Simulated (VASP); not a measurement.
# Tm3ZrO (P4/mmm) in VASP: notebook

Tm3ZrO is run at these levels: PBE; tasks: single point.

Everything below comes from runs of VASP 6.6.1. Logs are shortened: lines on timing, memory, paths and dates and some standing lists are left out, and cuts for length are marked.

**1. The cell of the first run**

The structure is tetragonal, space group P4/mmm (No. 123). The conventional cell has a = 6.399 Å, b = 6.399 Å, c = 3.922 Å, α = 90.00°, β = 90.00°, γ = 90.00°. Within 4.2 Å of Tm (site symmetry mmm) lie 4 Tm at 3.20 to 3.92 Å and 2 Zr at 3.20 Å and 4 O at 3.75 Å. Within 4.2 Å of Tm (site symmetry 4/mmm) lie 6 Tm at 3.20 to 3.92 Å. Zr (site symmetry 4/mmm) has 2 O at 1.96 Å within 2.6 Å. O (site symmetry 4/mmm) has 2 Zr at 1.96 Å within 2.6 Å.

The cell was generated, and may not be a known phase.

**2. Single point, PBE**

Input file INCAR:

```
PREC     = Accurate       # precision mode
ENCUT    = 800            # plane-wave cutoff, eV
EDIFF    = 1E-6           # SCF threshold, eV
ISMEAR   = 0              # smearing method
SIGMA    = 0.1            # smearing width, eV
LREAL    = False          # projectors in reciprocal space
LASPH    = True           # aspherical terms in the spheres
NELM     = 300            # most SCF steps
ALGO     = All            # electronic algorithm
ISIF     = 2              # what is computed and relaxed
LWAVE    = False          # write WAVECAR
LCHARG   = False          # write CHGCAR
GGA      = PE             # functional
NBANDS   = 52             # bands
GGA_COMPAT= False        
LMAXMIX  = 6              # l up to which the mixer works
ISEARCH  = 1            
KPAR     = 4
```

Input file KPOINTS:

```
regular mesh
0
Gamma
  4 4 4
```

Input file POSCAR:

```
Tm3ZrO
1.0
    6.3986481262      0.0000000000      0.0000000000
    0.0000000000      6.3986481262      0.0000000000
    0.0000000000      0.0000000000      3.9219117817
Tm Zr O
3 1 1
Direct
    0.0000000000      0.5000000000      0.0000000000
    0.5000000000      0.0000000000      0.0000000000
    0.0000000000      0.0000000000      0.0000000000
    0.5000000000      0.5000000000      0.0000000000
    0.5000000000      0.5000000000      0.5000000000
```

Potentials or basis: VASP PAW PBE potentials, release 64 (Tm, Zr_sv, O).

On the command line:

```
> cat potpaw_PBE.64/Tm/POTCAR potpaw_PBE.64/Zr_sv/POTCAR potpaw_PBE.64/O/POTCAR > POTCAR
> mpirun -np 4 vasp_std > vasp.out
```

OUTCAR:

```text
PREC = Accurate
   ENCUT = 800
   EDIFF = 1E-6
   ISMEAR = 0
   LREAL = False
   LASPH = True
   NELM = 300
   ISIF = 2
   GGA = PE

 ion  position               nearest neighbor table
   1  0.000  0.500  0.000-   3 3.20   4 3.20   3 3.20   4 3.20
   2  0.500  0.000  0.000-   3 3.20   4 3.20   4 3.20   3 3.20
   3  0.000  0.000  0.000-   1 3.20   2 3.20   1 3.20   2 3.20
   4  0.500  0.500  0.000-   5 1.96   5 1.96   1 3.20   2 3.20   2 3.20   1 3.20
   5  0.500  0.500  0.500-   4 1.96   4 1.96

  LATTYP: Found a simple tetragonal cell.
 ALAT       =     6.3986481262
 C/A-ratio  =     0.6129281849

  Lattice vectors:

 A1 = (   6.3986481262,   0.0000000000,   0.0000000000)
 A2 = (   0.0000000000,   6.3986481262,   0.0000000000)
 A3 = (   0.0000000000,   0.0000000000,   3.9219117817)

Analysis of symmetry for initial positions (statically):
=====================================================================
 Subroutine PRICEL returns:
 Original cell was already a primitive cell.

 Routine SETGRP: Setting up the symmetry group for a
 simple tetragonal supercell.

 Subroutine GETGRP returns: Found 16 space group operations
 (whereof 16 operations were pure point group operations)
 out of a pool of 16 trial point group operations.

The static configuration has the point symmetry D_4h.

Analysis of symmetry for dynamics (positions and initial velocities):
=====================================================================
 Subroutine PRICEL returns:
 Original cell was already a primitive cell.

 Routine SETGRP: Setting up the symmetry group for a
 simple tetragonal supercell.

 Subroutine GETGRP returns: Found 16 space group operations
 (whereof 16 operations were pure point group operations)
 out of a pool of 16 trial point group operations.

The dynamic configuration has the point symmetry D_4h.

 Subroutine INISYM returns: Found 16 space group operations
 (whereof 16 operations are pure point group operations),
 and found     1 'primitive' translations

----------------------------------------------------------------------------------------

                                     Primitive cell

  volume of cell :     160.5736

  direct lattice vectors                    reciprocal lattice vectors
     6.398648126  0.000000000  0.000000000     0.156283012  0.000000000  0.000000000
     0.000000000  6.398648126  0.000000000     0.000000000  0.156283012  0.000000000
     0.000000000  0.000000000  3.921911782     0.000000000  0.000000000  0.254977688

  length of vectors
     6.398648126  6.398648126  3.921911782     0.156283012  0.156283012  0.254977688

  position of ions in fractional coordinates (direct lattice)
     0.000000000  0.500000000  0.000000000
     0.500000000  0.000000000  0.000000000
     0.000000000  0.000000000  0.000000000
     0.500000000  0.500000000  0.000000000
     0.500000000  0.500000000  0.500000000

  ion indices of the primitive-cell ions
   primitive index   ion index
                 1           1
                 2           2
                 3           3
                 4           4
                 5           5

----------------------------------------------------------------------------------------

 KPOINTS: regular mesh

Automatic generation of k-mesh.
 Grid dimensions read from file:
 generate k-points for:    4    4    4

 Generating k-lattice:

  Cartesian coordinates                     Fractional coordinates (reciprocal lattice)
     0.039070753  0.000000000  0.000000000     0.250000000  0.000000000  0.000000000
     0.000000000  0.039070753  0.000000000     0.000000000  0.250000000  0.000000000
     0.000000000  0.000000000  0.063744422     0.000000000  0.000000000  0.250000000

  Length of vectors
     0.039070753  0.039070753  0.063744422

  Shift w.r.t. Gamma in fractional coordinates (k-lattice)
     0.000000000  0.000000000  0.000000000

 Subroutine IBZKPT returns following result:
 ===========================================

 Found     18 irreducible k-points:

 Following reciprocal coordinates:
            Coordinates               Weight
  0.000000  0.000000  0.000000      1.000000
  0.250000  0.000000  0.000000      4.000000
  0.500000  0.000000  0.000000      2.000000
  0.250000  0.250000  0.000000      4.000000
  0.500000  0.250000  0.000000      4.000000
  0.500000  0.500000  0.000000      1.000000
[... 10 lines left out ...]
  0.500000  0.250000  0.500000      4.000000
  0.500000  0.500000  0.500000      1.000000
   k-points           NKPTS =     18   k-points in BZ     NKDIM =     18   number of bands    NBANDS=     52
   number of dos      NEDOS =    301   number of ions     NIONS =      5
   total plane-waves  NPLWV = 129600
   dimension x,y,z NGX =    60 NGY =   60 NGZ =   36
   dimension x,y,z NGXF=   120 NGYF=  120 NGZF=   72
   ions per type =               3   1   1
   NGX,Y,Z   is equivalent  to a cutoff of  15.59, 15.59, 15.26 a.u.
   NGXF,Y,Z  is equivalent  to a cutoff of  31.18, 31.18, 30.52 a.u.
 SYSTEM =  unknown system
   PREC   = accura    normal or accurate (medium, high low for compatibility)
   ISTART =      0    job   : 0-new  1-cont  2-samecut
   ICHARG =      2    charge: 1-file 2-atom 10-const
   ISPIN  =      1    spin polarized calculation?
   LNONCOLLINEAR =      F non collinear calculations
   LSORBIT =      F    spin-orbit coupling
   LASPH  =      T    aspherical Exc in radial PAW
   ENCUT  =  800.0 eV  58.80 Ry    7.67 a.u.  14.76 14.76  9.04*2*pi/ulx,y,z
   NELM   =    300;   NELMIN=  2; NELMDL= -5     # of ELM steps
   EDIFF  = 0.1E-05   stopping-criterion for ELM
   LREAL  =      F    real-space projection
   EDIFFG = 0.1E-04   stopping-criterion for IOM
   NSW    =      0    number of steps for IOM
   IBRION =     -1    ionic relax: 0-MD 1-quasi-New 2-CG
   NFREE  =      0    steps in history (QN), initial steepest desc. (CG)
   ISIF   =      2    stress and relaxation
   ISYM   =      2    0-nonsym 1-usesym 2-fastsym
   POTIM  = 0.5000    time-step for ionic-motion
   TEBEG  =    0.0;   TEEND  =   0.0 temperature during run
   PSTRESS=    0.0 pullay stress
   NELECT =      87.0000    total number of electrons
   NUPDOWN=      -1.0000    fix difference up-down
   EMIN   =  10.00;   EMAX   =-10.00  energy-range for DOS
   EFERMI =   0.00;   METHOD = LEGACY
   ISMEAR =     0;   SIGMA  =   0.10  broadening in eV -4-tet -1-fermi 0-gaus
   EFERMI_NEDOS =   21; number of points for ismear=-14 and -15
   IALGO  =     58    algorithm
   IMIX   =      4    mixing-type and parameters
     AMIX     =   0.40;   BMIX     =  1.00
     AMIX_MAG =   1.60;   BMIX_MAG =  1.00
  volume/ion in A,a.u.               =      32.11       216.72
  Fermi-wavevector in a.u.,A,eV,Ry     =   1.334616  2.522059 24.234714  1.781201
  Thomas-Fermi vector in A             =   2.463384
   LORBIT       =      0    0 simple, 1 ext, 2 COOP (PROOUT), +10 PAW based schemes
   GGA     = PE    functional components
   LHFCALC =     F    Hartree Fock is set to
   AEXX    =    0.0000 exact exchange contribution
   IVDW    =     0    specifies the selected vdW correction
   LEPSILON=     F    determine dielectric tensor
   LRPA    =     F    only Hartree local field effects (RPA)
 non-spin polarized calculation
 Gauss-broadening in eV      SIGMA  =   0.10
  energy-cutoff  :      800.00
  volume of cell :      160.57
 maximum number of plane-waves:      8290
 NGX is ok and might be reduce to    60

 number of electron      87.0000012 magnetization

 Free energy of the ion-electron system (eV)
  ---------------------------------------------------
  ext. energy  EPLUGINS =         0.00000000
  ---------------------------------------------------
  free energy    TOTEN  =       -25.58275642 eV

  energy without entropy =      -25.30070646  energy(sigma->0) =      -25.44173144

 E-fermi :   2.1884     XC(G=0):  -9.0328

 val. band max:        2.1537375599   @ k =   0.0000   0.0000   0.5000
 cond. band min:       2.1924858720   @ k =   0.2500   0.0000   0.5000
 fundamental gap:      0.0387483121
 Fermi energy:         2.1883515349

 k-point     1 :       0.0000    0.0000    0.0000
  band No.  band energies     occupation
      1     -47.8285      2.00000
      2     -47.8006      2.00000
      3     -47.7626      2.00000
      4     -46.9066      2.00000
      5     -25.2000      2.00000
      6     -25.0040      2.00000
[... 44 lines left out ...]
     51       3.2937      0.00000
     52       3.7177      0.00000

 k-point     2 :       0.2500    0.0000    0.0000
  band No.  band energies     occupation
      1     -47.8241      2.00000
      2     -47.8008      2.00000
      3     -47.7667      2.00000
      4     -46.9070      2.00000
      5     -25.1999      2.00000
      6     -25.0039      2.00000
[... 44 lines left out ...]
     51       3.4852      0.00000
     52       3.9595      0.00000

 k-point     3 :       0.5000    0.0000    0.0000
  band No.  band energies     occupation
      1     -47.8185      2.00000
      2     -47.8015      2.00000
      3     -47.7713      2.00000
      4     -46.9073      2.00000
      5     -25.1998      2.00000
      6     -25.0037      2.00000
[... 44 lines left out ...]
     51       3.7573      0.00000
     52       4.3271      0.00000
[... 716 lines left out ...]
 k-point    17 :       0.5000    0.2500    0.5000
  band No.  band energies     occupation
      1     -47.8092      2.00000
      2     -47.7983      2.00000
      3     -47.7748      2.00000
      4     -46.8989      2.00000
      5     -25.7002      2.00000
      6     -24.9802      2.00000
[... 44 lines left out ...]
     51       4.3599      0.00000
     52       4.9376      0.00000

 k-point    18 :       0.5000    0.5000    0.5000
  band No.  band energies     occupation
      1     -47.7981      2.00000
      2     -47.7981      2.00000
      3     -47.7860      2.00000
      4     -46.8992      2.00000
      5     -25.7001      2.00000
      6     -24.9712      2.00000
[... 44 lines left out ...]
     51       4.7489      0.00000
     52       5.0378      0.00000

------------------------ aborting loop because EDIFF is reached ----------------------------------------

  FORCE on cell =-STRESS in cart. coord.  units (eV):
  Direction    XX          YY          ZZ          XY          YZ          ZX
  --------------------------------------------------------------------------------------
  -------------------------------------------------------------------------------------
  Total        2.5225422      2.5225422      2.4682662      0.0000000      0.0000000     -0.0000000
  in kB       25.1695087     25.1695087     24.6279520      0.0000000      0.0000000     -0.0000000
  external PRESSURE =      24.9889898 kB  Pullay stress =       0.0000000 kB

 VOLUME and BASIS-vectors are now :
 -----------------------------------------------------------------------------
  energy-cutoff  :      800.00
  volume of cell :      160.57
      direct lattice vectors                 reciprocal lattice vectors
     6.398648126  0.000000000  0.000000000     0.156283012  0.000000000  0.000000000
     0.000000000  6.398648126  0.000000000     0.000000000  0.156283012  0.000000000
     0.000000000  0.000000000  3.921911782     0.000000000  0.000000000  0.254977688

 POSITION                                       TOTAL-FORCE (eV/Angst)
 -----------------------------------------------------------------------------------
      0.00000      3.19932      0.00000         0.000000      0.000000      0.000000
      3.19932      0.00000      0.00000         0.000000      0.000000      0.000000
      0.00000      0.00000      0.00000         0.000000      0.000000      0.000000
      3.19932      3.19932      0.00000         0.000000      0.000000      0.000000
      3.19932      3.19932      1.96096         0.000000      0.000000      0.000000
 -----------------------------------------------------------------------------------
    total drift:                                0.000000     -0.000000     -0.000000

  FREE ENERGIE OF THE ION-ELECTRON SYSTEM (eV)
  ---------------------------------------------------
  free  energy   TOTEN  =       -25.5827564236 eV

  energy  without entropy=      -25.3007149846  energy(sigma->0) =      -25.44173570
```

Run time: 21 min. Hardware: 4 MPI ranks of AMD EPYC 7R13 (Zen 3), shared host; peak memory 0.75 GiB.

What came out:

```yaml
Free_energy: -25.5828 eV
Pressure: 2.5 GPa
Band_gap_on_the_k_mesh: zero (an odd number of electrons rules out a gap without spin polarisation)
```

Caveat: the k points lie up to 0.40 Å⁻¹ apart, too coarse for converged energies and pressures of a metal; spin-orbit coupling is left out, which moves the levels of the heavy elements; the run has no spin polarisation; semilocal functionals describe open f shells poorly, which spoils levels, moments and volumes. Spin polarisation is off, so any magnetic state and its effect on volume and gap are missing.

**3. Single point, PBE**

This run uses another cell than the first one, of 22.68 Å³/atom.

Input file INCAR:

```
SYSTEM = Tm3ZrO
ALGO = All
EDIFF = 1E-6
ENCUT = 800
GGA = PE
GGA_COMPAT = .FALSE.
ISEARCH = 1
ISIF = 2
ISMEAR = 0
KPAR = 4
LASPH = .TRUE.
LCHARG = .TRUE.
LMAXMIX = 6
LREAL = .FALSE.
LVHAR = .TRUE.
LWAVE = .FALSE.
NBANDS = 52
NELM = 300
PREC = Accurate
SIGMA = 0.1
```

Input file KPOINTS:

```
k-points
0
G
  4 4 4
  0 0 0
```

POSCAR: that of step 2 with these lines changed.

```diff
@@ -2,5 +2,5 @@
 1.0
-    6.3986481262      0.0000000000      0.0000000000
-    0.0000000000      6.3986481262      0.0000000000
-    0.0000000000      0.0000000000      3.9219117817
+    5.0808602900      0.0000000000      0.0000000000
+    0.0000000000      5.0808602900      0.0000000000
+    0.0000000000      0.0000000000      4.3931033100
 Tm Zr O
```

Potentials or basis: VASP PAW PBE potentials, release 64 (Tm, Zr_sv, O).

On the command line:

```
> cat potpaw_PBE.64/Tm/POTCAR potpaw_PBE.64/Zr_sv/POTCAR potpaw_PBE.64/O/POTCAR > POTCAR
> mpirun -np 4 vasp_std > vasp.out
```

Wall time 13 min (4 MPI ranks of Intel Xeon Platinum 8259CL at 2.50GHz (Skylake/Cascade Lake), shared host); peak memory 0.59 GiB.

The run converged. Its results:

```
Free energy            : -19.8771 eV
Pressure               : 14.2 GPa
Band gap on the k mesh : zero (an odd number of electrons rules out a gap without spin polarisation)
```

Stress tensor (GPa, compression positive):
```
 27.79   0.00   0.00
  0.00  27.79   0.00
  0.00   0.00 -13.12
```

Levels at points of the mesh, in eV from the Fermi level:
| k point | band 41 | band 42 | band 43 | band 44 | band 45 | band 46 |
| --- | --- | --- | --- | --- | --- | --- |
| (0.00, 0.00, 0.00) | -0.17 | -0.17 | -0.15 | -0.07 | -0.06 | -0.06 |
| (0.50, 0.00, 0.00) | -0.19 | -0.07 | -0.06 | -0.03 | -0.03 | 0.13 |
| (0.50, 0.50, 0.00) | -0.28 | -0.27 | 0.50 | 0.50 | 0.86 | 1.36 |
| (0.00, 0.00, 0.50) | -0.17 | -0.15 | -0.11 | -0.06 | -0.06 | -0.06 |
| (0.50, 0.00, 0.50) | -0.18 | -0.09 | -0.06 | -0.04 | 0.06 | 0.07 |
| (0.50, 0.50, 0.50) | -0.26 | 0.07 | 0.58 | 0.76 | 0.76 | 1.35 |

Caveat: the stress differs along the axes, from -13 to 28 GPa; spin-orbit coupling is left out, which moves the levels of the heavy elements; the run has no spin polarisation; semilocal functionals describe open f shells poorly, which spoils levels, moments and volumes. With open d or f shells a metallic result of PBE can be an artefact of self-interaction; +U or a hybrid may open a gap.

The gap in the log of VASP goes by the Fermi energy; the results here count the filled bands.